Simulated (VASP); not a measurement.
Write the native input for VASP 6.6.1 that does the following.

```yaml
Task: relaxation of cell and atoms
Functional: PBEsol
Potentials_or_basis: VASP PAW PBE potentials, release 64 (Ge_d)
Cutoff: 620 eV
k_mesh: 7 × 7 × 7
Occupations: fermi-dirac, width 0.05 eV
Spin: no spin polarisation
Target_pressure: 5 GPa
Dipole_correction: no
Second_try: timeout
Further_INCAR_settings: ALGO = Normal; EDIFF = 1e-07; IBRION = 2; EDIFFG = -0.01; NSW = 60; ISIF = 3
```

The structure of Ge lies in POSCAR:

```
Ge
1.0
    0.0000000000      2.8857400000      5.1156650000
    2.6304970000      0.0000000000      5.1156650000
    2.6304970000      2.8857400000      0.0000000000
Ge
4
Direct
    0.7264900000      0.2735100000      0.7264900000
    0.2735100000      0.7264900000      0.2735100000
    0.2181330000      0.2181330000      0.7818670000
    0.7818670000      0.7818670000      0.2181330000
```

One way to write it, as run:

INCAR

```
ALGO = Normal
EDIFF = 1E-7
EDIFFG = -0.01
ENCUT = 620
GGA = PS
GGA_COMPAT = False
IBRION = 2
ISIF = 3
ISMEAR = -1
KPAR = 8
LASPH = True
LCHARG = False
LREAL = False
LWAVE = False
NELM = 120
NELMIN = 4
NSW = 60
PREC = Accurate
PSTRESS = 50.0
SIGMA = 0.05
```

KPOINTS

```
k-points
0
Gamma
  7 7 7
```

Potentials or basis: VASP PAW PBE potentials, release 64 (Ge_d).

Command:

```bash
$ cat potpaw_PBE.64/Ge_d/POTCAR > POTCAR
$ mpirun -np 8 vasp_std > vasp.out
```

Results of the run:

| Quantity | Value |
| --- | --- |
| Relaxed volume | 17.37 Å³/atom |
| Relaxed cell | a = 5.597 Å, b = 5.477 Å, c = 3.796 Å, α = 71.66°, β = 68.27°, γ = 40.07° |
| Space group after relaxing (to 0.1 Å) | Fmmm (No. 69) |
| Energy change on relaxing (the run minimises the enthalpy) | +2.4 meV/atom |
| Ionic steps | 18 |
| Pressure after relaxing | 5.0 GPa |
| Largest force after relaxing | 0.010 eV/Å |
| Band gap on the k mesh | zero (bands 28 and 29 overlap by 3.09 eV) |

Caveat: the cell is relaxed towards a set pressure, so the run minimises the enthalpy, not the energy; the PAW data sets were made with another functional, which shifts forces and pressure a little.

Run time: 6.3 min on 8 MPI ranks on Intel(R) Xeon(R) Platinum 8488C (Sapphire Rapids) (shared host), peak memory 0.41 GiB a rank.
